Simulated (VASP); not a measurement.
# Sb3Pb (P6_3/mmc) in VASP: single point with r2SCAN+D3(BJ)

Aim: the single point of Sb3Pb with r2SCAN+D3(BJ).

Program: VASP 6.6.1. These are calculated values, not measurements. Logs are shortened: lines on timing, memory, paths and dates and some standing lists are left out, and cuts for length are marked.

**1. The cell of the first run**

The structure is hexagonal, space group P6_3/mmc (No. 194). The conventional cell has a = 6.771 Å, b = 6.771 Å, c = 5.842 Å, α = 90.00°, β = 90.00°, γ = 120.00°. Sb (site symmetry mm2) has 8 Sb at 3.28 to 3.49 Å and 4 Pb at 3.39 to 3.55 Å within 4.3 Å. Within 4.5 Å of Pb (site symmetry -6m2) lie 12 Sb at 3.39 to 3.55 Å.

**2. Single point, r2SCAN+D3(BJ)**

File POSCAR:

```
Sb3Pb
1.0
    6.7711340000      0.0000000000      0.0000000000
   -3.3855670000      5.8639740000      0.0000000000
    0.0000000000      0.0000000000      5.8422900000
Sb Pb
6 2
Direct
    0.3226960000      0.1613480000      0.7500000000
    0.8386520000      0.1613480000      0.7500000000
    0.8386520000      0.6773040000      0.7500000000
    0.6773040000      0.8386520000      0.2500000000
    0.1613480000      0.8386520000      0.2500000000
    0.1613480000      0.3226960000      0.2500000000
    0.6666666667      0.3333333333      0.2500000000
    0.3333333333      0.6666666667      0.7500000000
```

File INCAR.step1:

```
  ALGO = Normal
  EDIFF = 1E-5
  ENCUT = 550
  GGA = PE
  GGA_COMPAT = False
  ISMEAR = -1
  LASPH = True
  LCHARG = False
  LREAL = False
  LWAVE = True
  NBANDS = 39
  NELM = 120
  PREC = Accurate
  SIGMA = 0.05
```

File INCAR.step2:

```
  ALGO = Normal
  EDIFF = 1E-6
  ENCUT = 550
  GGA_COMPAT = False
  ISIF = 2
  ISMEAR = -1
  ISTART = 1
  IVDW = 12
  LASPH = True
  LCHARG = False
  LMIXTAU = True
  LREAL = False
  LWAVE = False
  METAGGA = R2SCAN
  NBANDS = 39
  NELM = 120
  PREC = Accurate
  SIGMA = 0.05
  VDW_A1 = 0.49484001
  VDW_A2 = 5.73083694
  VDW_S6 = 1.0
  VDW_S8 = 0.78981345
```

File KPOINTS:

```
k-points
0
Gamma
  3 3 3
```

Potentials or basis: VASP PAW PBE potentials, release 64 (Sb, Pb_d).

Command:

```
cat potpaw_PBE.64/Sb/POTCAR potpaw_PBE.64/Pb_d/POTCAR > POTCAR
cp INCAR.step1 INCAR
mpirun -np 1 vasp_std > vasp.out
cp INCAR.step2 INCAR
mpirun -np 1 vasp_std > vasp.out
```

OUTCAR:

```text
EDIFF = 1E-6
   ENCUT = 550
   ISIF = 2
   ISMEAR = -1
   ISTART = 1
   IVDW = 12
   LASPH = True
   LREAL = False
   METAGGA = R2SCAN
   NELM = 120
   PREC = Accurate
 IVDW          = 12

 ion  position               nearest neighbor table
   1  0.323  0.161  0.750-   3 3.28   2 3.28   8 3.39   8 3.39   5 3.48   5 3.48   6 3.48   6 3.48
                             3 3.49   2 3.49   7 3.55   7 3.55
   2  0.839  0.161  0.750-   3 3.28   1 3.28   8 3.39   8 3.39   4 3.48   4 3.48   6 3.48   6 3.48
                             3 3.49   1 3.49   7 3.55   7 3.55
   3  0.839  0.677  0.750-   1 3.28   2 3.28   8 3.39   8 3.39   5 3.48   5 3.48   4 3.48   4 3.48
                             2 3.49   1 3.49   7 3.55   7 3.55
   4  0.677  0.839  0.250-   6 3.28   5 3.28   7 3.39   7 3.39   2 3.48   2 3.48   3 3.48   3 3.48
                             6 3.49   5 3.49   8 3.55   8 3.55
   5  0.161  0.839  0.250-   6 3.28   4 3.28   7 3.39   7 3.39   1 3.48   1 3.48   3 3.48   3 3.48
                             6 3.49   4 3.49   8 3.55   8 3.55
   6  0.161  0.323  0.250-   4 3.28   5 3.28   7 3.39   7 3.39   2 3.48   2 3.48   1 3.48   1 3.48
                             5 3.49   4 3.49   8 3.55   8 3.55
   7  0.667  0.333  0.250-   5 3.39   4 3.39   4 3.39   5 3.39   6 3.39   6 3.39   3 3.55   3 3.55
                             2 3.55   2 3.55   1 3.55   1 3.55
   8  0.333  0.667  0.750-   2 3.39   1 3.39   1 3.39   2 3.39   3 3.39   3 3.39   6 3.55   6 3.55
                             5 3.55   5 3.55   4 3.55   4 3.55

  LATTYP: Found a hexagonal cell.
 ALAT       =     6.7711340000
 C/A-ratio  =     0.8628229777

  Lattice vectors:

 A1 = (   6.7711340000,   0.0000000000,   0.0000000000)
 A2 = (  -3.3855670000,   5.8639740000,   0.0000000000)
 A3 = (   0.0000000000,   0.0000000000,   5.8422900000)

Analysis of symmetry for initial positions (statically):
=====================================================================
 Subroutine PRICEL returns:
 Original cell was already a primitive cell.

 Routine SETGRP: Setting up the symmetry group for a
 hexagonal supercell.

 Subroutine GETGRP returns: Found 24 space group operations
 (whereof 12 operations were pure point group operations)
 out of a pool of 24 trial point group operations.

The static configuration has the point symmetry D_3d.
 The point group associated with its full space group is D_6h.

Analysis of symmetry for dynamics (positions and initial velocities):
=====================================================================
 Subroutine PRICEL returns:
 Original cell was already a primitive cell.

 Routine SETGRP: Setting up the symmetry group for a
 hexagonal supercell.

 Subroutine GETGRP returns: Found 24 space group operations
 (whereof 12 operations were pure point group operations)
 out of a pool of 24 trial point group operations.

The dynamic configuration has the point symmetry D_3d.
 The point group associated with its full space group is D_6h.

 Subroutine INISYM returns: Found 24 space group operations
 (whereof 12 operations are pure point group operations),
 and found     1 'primitive' translations

----------------------------------------------------------------------------------------

                                     Primitive cell

  volume of cell :     231.9725

  direct lattice vectors                    reciprocal lattice vectors
     6.771134000  0.000000000  0.000000000     0.147685750  0.085266408  0.000000000
    -3.385567000  5.863974000  0.000000000     0.000000000  0.170532816  0.000000000
     0.000000000  0.000000000  5.842290000     0.000000000  0.000000000  0.171165759

  length of vectors
     6.771134000  6.771133951  5.842290000     0.170532815  0.170532816  0.171165759

  position of ions in fractional coordinates (direct lattice)
     0.322696000  0.161348000  0.750000000
     0.838652000  0.161348000  0.750000000
     0.838652000  0.677304000  0.750000000
     0.677304000  0.838652000  0.250000000
     0.161348000  0.838652000  0.250000000
     0.161348000  0.322696000  0.250000000
     0.666666667  0.333333333  0.250000000
     0.333333333  0.666666667  0.750000000

  ion indices of the primitive-cell ions
   primitive index   ion index
                 1           1
                 2           2
                 3           3
                 4           4
                 5           5
                 6           6
                 7           7
                 8           8

----------------------------------------------------------------------------------------

 KPOINTS: k-points

Automatic generation of k-mesh.
 Grid dimensions read from file:
 generate k-points for:    3    3    3

 Generating k-lattice:

  Cartesian coordinates                     Fractional coordinates (reciprocal lattice)
     0.049228583  0.028422136  0.000000000     0.333333333  0.000000000  0.000000000
     0.000000000  0.056844272  0.000000000     0.000000000  0.333333333  0.000000000
     0.000000000  0.000000000  0.057055253     0.000000000  0.000000000  0.333333333

  Length of vectors
     0.056844272  0.056844272  0.057055253

  Shift w.r.t. Gamma in fractional coordinates (k-lattice)
     0.000000000  0.000000000  0.000000000

 Subroutine IBZKPT returns following result:
 ===========================================

 Found      6 irreducible k-points:

 Following reciprocal coordinates:
            Coordinates               Weight
  0.000000  0.000000  0.000000      1.000000
  0.333333 -0.000000  0.000000      6.000000
  0.333333  0.333333  0.000000      2.000000
  0.000000  0.000000  0.333333      2.000000
  0.333333 -0.000000  0.333333     12.000000
  0.333333  0.333333  0.333333      4.000000
   k-points           NKPTS =      6   k-points in BZ     NKDIM =      6   number of bands    NBANDS=     39
   number of dos      NEDOS =    301   number of ions     NIONS =      8
   total plane-waves  NPLWV = 139968
   dimension x,y,z NGX =    54 NGY =   54 NGZ =   48
   dimension x,y,z NGXF=   108 NGYF=  108 NGZF=   96
   ions per type =               6   2
   NGX,Y,Z   is equivalent  to a cutoff of  13.26, 13.26, 13.66 a.u.
   NGXF,Y,Z  is equivalent  to a cutoff of  26.52, 26.52, 27.32 a.u.
 SYSTEM =  unknown system
   PREC   = accura    normal or accurate (medium, high low for compatibility)
   ISTART =      1    job   : 0-new  1-cont  2-samecut
   ICHARG =      0    charge: 1-file 2-atom 10-const
   ISPIN  =      1    spin polarized calculation?
   LNONCOLLINEAR =      F non collinear calculations
   LSORBIT =      F    spin-orbit coupling
   LASPH  =      T    aspherical Exc in radial PAW
   ENCUT  =  550.0 eV  40.42 Ry    6.36 a.u.  12.95 12.95 11.17*2*pi/ulx,y,z
   NELM   =    120;   NELMIN=  2; NELMDL=  0     # of ELM steps
   EDIFF  = 0.1E-05   stopping-criterion for ELM
   LREAL  =      F    real-space projection
   EDIFFG = 0.1E-04   stopping-criterion for IOM
   NSW    =      0    number of steps for IOM
   IBRION =     -1    ionic relax: 0-MD 1-quasi-New 2-CG
   NFREE  =      0    steps in history (QN), initial steepest desc. (CG)
   ISIF   =      2    stress and relaxation
   ISYM   =      2    0-nonsym 1-usesym 2-fastsym
   POTIM  = 0.5000    time-step for ionic-motion
   TEBEG  =    0.0;   TEEND  =   0.0 temperature during run
   PSTRESS=    0.0 pullay stress
   NELECT =      58.0000    total number of electrons
   NUPDOWN=      -1.0000    fix difference up-down
   EMIN   =  10.00;   EMAX   =-10.00  energy-range for DOS
   EFERMI =   0.00;   METHOD = LEGACY
   ISMEAR =    -1;   SIGMA  =   0.05  broadening in eV -4-tet -1-fermi 0-gaus
   EFERMI_NEDOS =   21; number of points for ismear=-14 and -15
   IALGO  =     38    algorithm
   IMIX   =      4    mixing-type and parameters
     AMIX     =   0.40;   BMIX     =  1.00
     AMIX_MAG =   1.60;   BMIX_MAG =  1.00
  volume/ion in A,a.u.               =      29.00       195.68
  Fermi-wavevector in a.u.,A,eV,Ry     =   1.031348  1.948965 14.472233  1.063679
  Thomas-Fermi vector in A             =   2.165492
   LORBIT       =      0    0 simple, 1 ext, 2 COOP (PROOUT), +10 PAW based schemes
   METAGGA = R2SCAN    functional components
   LHFCALC =     F    Hartree Fock is set to
   AEXX    =    0.0000 exact exchange contribution
   IVDW    =    12    specifies the selected vdW correction
   LEPSILON=     F    determine dielectric tensor
   LRPA    =     F    only Hartree local field effects (RPA)
 non-spin polarized calculation
  energy-cutoff  :      550.00
  volume of cell :      231.97
 maximum number of plane-waves:      6831
 NGX is ok and might be reduce to    54

 number of electron      58.0000003 magnetization

 Free energy of the ion-electron system (eV)
  ---------------------------------------------------
  ext. energy  EPLUGINS =         0.00000000
  ---------------------------------------------------
  free energy    TOTEN  =      -264.36906146 eV

  energy without entropy =     -264.30335330  energy(sigma->0) =     -264.33620738

 E-fermi :   7.5799     XC(G=0): -10.6089

 val. band max:        7.4156251441   @ k =   0.3333   0.3333   0.0000
 cond. band min:       7.5899626097   @ k =   0.0000   0.0000   0.3333
 fundamental gap:      0.1743374656
 Fermi energy:         7.5799073657

 k-point     1 :       0.0000    0.0000    0.0000
  band No.  band energies     occupation
      1     -10.1244      2.00000
      2     -10.1099      2.00000
      3     -10.1099      2.00000
      4     -10.1047      2.00000
      5     -10.1045      2.00000
      6     -10.1045      2.00000
[... 31 lines left out ...]
     38      12.5908      0.00000
     39      12.7945      0.00000

 k-point     2 :       0.3333   -0.0000    0.0000
  band No.  band energies     occupation
      1     -10.1209      2.00000
      2     -10.1125      2.00000
      3     -10.1088      2.00000
      4     -10.1070      2.00000
      5     -10.1027      2.00000
      6     -10.1025      2.00000
[... 157 lines left out ...]
     38      10.7179      0.00000
     39      10.8048      0.00000

 k-point     6 :       0.3333    0.3333    0.3333
  band No.  band energies     occupation
      1     -10.1112      2.00000
      2     -10.1112      2.00000
      3     -10.1095      2.00000
      4     -10.1050      2.00000
      5     -10.1050      2.00000
      6     -10.1037      2.00000
[... 31 lines left out ...]
     38      10.1103      0.00000
     39      10.1103      0.00000

------------------------ aborting loop because EDIFF is reached ----------------------------------------

 Edisp (eV)   -1.78327

 E8    (eV) :    -0.6739

  FORCE on cell =-STRESS in cart. coord.  units (eV):
  Direction    XX          YY          ZZ          XY          YZ          ZX
  --------------------------------------------------------------------------------------
  -------------------------------------------------------------------------------------
  Total      -0.76139    -0.76139    -7.45913     0.00000     0.00000     0.00000
  in kB      -5.25872    -5.25872   -51.51835     0.00000     0.00000     0.00000
  external pressure =      -20.68 kB  Pullay stress =        0.00 kB

 VOLUME and BASIS-vectors are now :
 -----------------------------------------------------------------------------
  energy-cutoff  :      550.00
  volume of cell :      231.97
      direct lattice vectors                 reciprocal lattice vectors
     6.771134000  0.000000000  0.000000000     0.147685750  0.085266408  0.000000000
    -3.385567000  5.863974000  0.000000000     0.000000000  0.170532816  0.000000000
     0.000000000  0.000000000  5.842290000     0.000000000  0.000000000  0.171165759

 POSITION                                       TOTAL-FORCE (eV/Angst)
 -----------------------------------------------------------------------------------
      1.63876      0.94614      4.38172        -0.115461     -0.066662     -0.000000
      5.13237      0.94614      4.38172         0.115461     -0.066662      0.000000
      3.38557      3.97169      4.38172        -0.000000      0.133323     -0.000000
      1.74680      4.91783      1.46057         0.115461      0.066662      0.000000
     -1.74680      4.91783      1.46057        -0.115461      0.066662     -0.000000
     -0.00000      1.89228      1.46057        -0.000000     -0.133323      0.000000
      3.38557      1.95466      1.46057        -0.000000      0.000000     -0.000000
     -0.00000      3.90932      4.38172        -0.000000      0.000000      0.000000
 -----------------------------------------------------------------------------------
    total drift:                               -0.000000      0.000000      0.000000

  FREE ENERGIE OF THE ION-ELECTRON SYSTEM (eV)
  ---------------------------------------------------
  free  energy   TOTEN  =      -266.1523359514 eV

  energy  without entropy=     -266.0866277907  energy(sigma->0) =     -266.11948187
```

It took 6.5 min on 1 thread of Intel Xeon 8481C, shared host; peak memory 0.41 GiB.

Results:

```yaml
Free_energy: -266.1523 eV
Pressure: -2.1 GPa
Largest_force: 0.133 eV/Å
Band_gap_on_the_k_mesh: zero (bands 29 and 30 overlap by 1.50 eV)
Dispersion_energy_per_atom: -0.223 eV
```

Forces in eV/Å, atoms in the order of the input:
```
Sb  -0.115 -0.067  0.000
Sb   0.115 -0.067  0.000
Sb   0.000  0.133  0.000
Sb   0.115  0.067  0.000
Sb  -0.115  0.067  0.000
Sb   0.000 -0.133  0.000
Pb   0.000  0.000  0.000
Pb   0.000  0.000  0.000
```

Caveat: the PAW data sets were made with another functional, which shifts forces and pressure a little; spin-orbit coupling is left out, which moves the levels of the heavy elements.

The gap in the log of VASP goes by the Fermi energy; the results here count the filled bands.